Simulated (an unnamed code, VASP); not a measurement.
Two plane-wave programs on Ni

The input INCAR:

```
  PREC = Accurate
  ENCUT = 520
  EDIFF = 1E-6
  ISMEAR = -1
  SIGMA = 0.05
  LREAL = F
  LASPH = T
  NELM = 150
  ALGO = Normal
  ISIF = 2
  LWAVE = F
  LCHARG = F
  ISPIN = 2
  MAGMOM = 0.607
  LORBIT = 11
  LMAXMIX = 4
  GGA = CA
  NBANDS = 15
```

File KPOINTS:

```
regular mesh
0
Gamma
  26 26 26
```

POSCAR

```
Ni
1.0
    0.0000000000      1.7783920326      1.7783920326
    1.7783920326      0.0000000000      1.7783920326
    1.7783920326      1.7783920326      0.0000000000
Ni
1
Direct
    0.0000000000      0.0000000000      0.0000000000
```

Input for the unnamed code:

```yaml
crystal:
  lattice:
    - [0.0, 1.7783924588, 1.7783924588]
    - [1.7783924588, 0.0, 1.7783924588]
    - [1.7783924588, 1.7783924588, 0.0]
  atoms:
    - { symbol: Ni, position: [0.0, 0.0, 0.0], spin: 0.607 }
hamiltonian:
  xc: lda
  pseudopotentials:
    kind: paw
    paw:
      Ni: "pseudopotentials/Ni.paw"
basis:
  ecutwfc: 420
  fft_grid_basis: typed
kpoints:
  mp_grid: { grid: [26, 26, 26], shift: [0, 0, 0] }
magnetization:
  spin_polarized: true
scf:
  occupations: { method: fermi_dirac, width: 0.05 }
output:
  stress: true
```

Alike in both runs: task single point; functional LDA; k mesh 26 × 26 × 26; occupations fermi-dirac, width 0.05 eV; collinear spin.

|  | VASP | unnamed code |
| --- | --- | --- |
| version | VASP 6.6.1 | unnamed code |
| potentials or method | VASP PAW LDA potentials, release 64 (Ni), cutoff 520 eV | plane waves (420 eV) with PAW, scalar-relativistic |
| valence electrons in the cell | 10 | 18 |

VASP gave:

```
pressure (GPa)                                                : -22.0
net moment per atom (μB)                                      : 0.59
size of the moment on the site where the two differ most (μB) : 0.60
```

Problem. Estimate the unnamed code's values.

Solution. Pressure (GPa): -22.1; net moment per atom (μB): 0.62; size of the moment on the site where the two differ most (μB): 0.65.

LDA's correlation is that of Perdew and Zunger in VASP and of Perdew and Wang (1992) in the unnamed code. Site moments also hang on the region over which each program counts them. VASP's potentials hold 10 valence electrons a cell and the unnamed code's 18, so a difference there can come from the potentials and not from the codes.
